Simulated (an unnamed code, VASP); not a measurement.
**Al3Ru2 in VASP and in the unnamed code**

```
CELL_PARAMETERS angstrom
-1.53890 1.53890 7.14310
1.53890 -1.53890 7.14310
1.53890 1.53890 -7.14310
ATOMIC_POSITIONS crystal
Al 0.00000 0.00000 0.00000
Al 0.80618 0.80618 0.00000
Al 0.19382 0.19382 0.00000
Ru 0.60587 0.60587 0.00000
Ru 0.39413 0.39413 0.00000
```

Alike in both runs: task single point; functional PBEsol; k mesh 20 × 20 × 20; occupations gaussian, width 0.1 eV; no spin polarisation.

```csv
,VASP,unnamed code
version,VASP 6.6.1,unnamed code
potentials or method,"VASP PAW PBE potentials, release 64 (Al, Ru_pv)","scalar-relativistic, plane waves, PAW"
plane-wave cutoff (eV),520,420
valence electrons in the cell,37,41
```

|  | VASP | unnamed code | unnamed code less VASP |
| --- | --- | --- | --- |
| gap on the k mesh at the Fermi level (eV) | none | none | - |
| pressure (GPa) | -0.8 | -1.0 | -0.26 |
| traceless stress, the component that is largest in VASP (GPa) | -0.14 | -0.16 | -0.019 |
| rms of the force components (eV/Å) | 0.016 | 0.015 | -0.0011 |

VASP's potentials were made for PBE, not for PBEsol. Atom by atom the forces differ by 0.003 eV/Å (rms over components). A gap of «none» marks a metal or a gap that the smearing closes. The functional is the same, so the differences come from potentials, cutoffs and numerics. VASP's potentials hold 37 valence electrons a cell and the unnamed code's 41, so a difference there can come from the potentials and not from the codes.

Run times:

- unnamed code: 85 s of wall time on 1 thread of an AMD EPYC (Zen 3), started by `dft run input.yaml --threads 1 --pin off --max-ram 2560MiB --backend cpu --events-out ev --progress --plain --runs-dir out`.

Each time is that of a single run on a shared host, so it is rough. A run may also have computed things that aren't shown. The unnamed code was a development build.
